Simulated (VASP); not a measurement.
Here is a VASP 6.6.1 calculation.

POSCAR

```
Sn
1.0
    0.0000000000      3.2456000000      2.7587600000
    3.2456000000      0.0000000000      2.7587600000
    3.2456000000      3.2456000000      0.0000000000
Sn
2
Direct
    0.5000000000      0.5000000000      0.5000000000
    0.7500000000      0.7500000000      0.7500000000
```

File INCAR.step1:

```
PREC = Accurate ; ENCUT = 520
ISMEAR = 0 ; SIGMA = 0.15
LREAL = False ; LASPH = True
NELM = 100 ; NBANDS = 21
GGA = PE ; ALGO = Normal
EDIFF = 1E-4 ; LWAVE = True
LCHARG = False
```

INCAR.step2

```
PREC = Accurate ; ENCUT = 520
EDIFF = 1E-6 ; ISMEAR = 0
SIGMA = 0.15 ; LREAL = False
LASPH = True ; NELM = 100
ALGO = Normal ; ISIF = 2
LWAVE = False ; LCHARG = True
METAGGA = R2SCAN ; LMIXTAU = True
LELF = True ; LVHAR = True
NBANDS = 21 ; ISTART = 1
```

File KPOINTS:

```
regular mesh
0
Gamma
  12 12 12
```

Potentials or basis: VASP PAW PBE potentials, release 64 (Sn_d).

Command:

```sh
$ cat potpaw_PBE.64/Sn_d/POTCAR > POTCAR
$ cp INCAR.step1 INCAR
$ mpirun -np 1 vasp_std > vasp.out
$ cp INCAR.step2 INCAR
$ mpirun -np 1 vasp_std > vasp.out
```

Task: What does it give for the band gap on the k mesh?

Result: Zero (bands 14 and 15 overlap by 1.13 eV).

Task: Predict the pressure.

Result: 12.6 GPa.

Stress tensor (GPa, compression positive):
```
11.78  0.00  0.00
 0.00 11.78  0.00
 0.00  0.00 14.18
```

Caveat: the cell differs from its parent crystal (strain -0.1500 x Voigt [0, 0, 1, 0, 0, 0]); the cell stands under pressure; the PAW data sets were made with another functional, which shifts forces and pressure a little; spin-orbit coupling is left out, which moves the levels of the heavy elements.

Run time: a run of the r2SCAN single point behind this (2 atoms in its input) took 7.1 min of wall time on one MPI rank of Intel Xeon 8481C. The host was shared with other jobs.
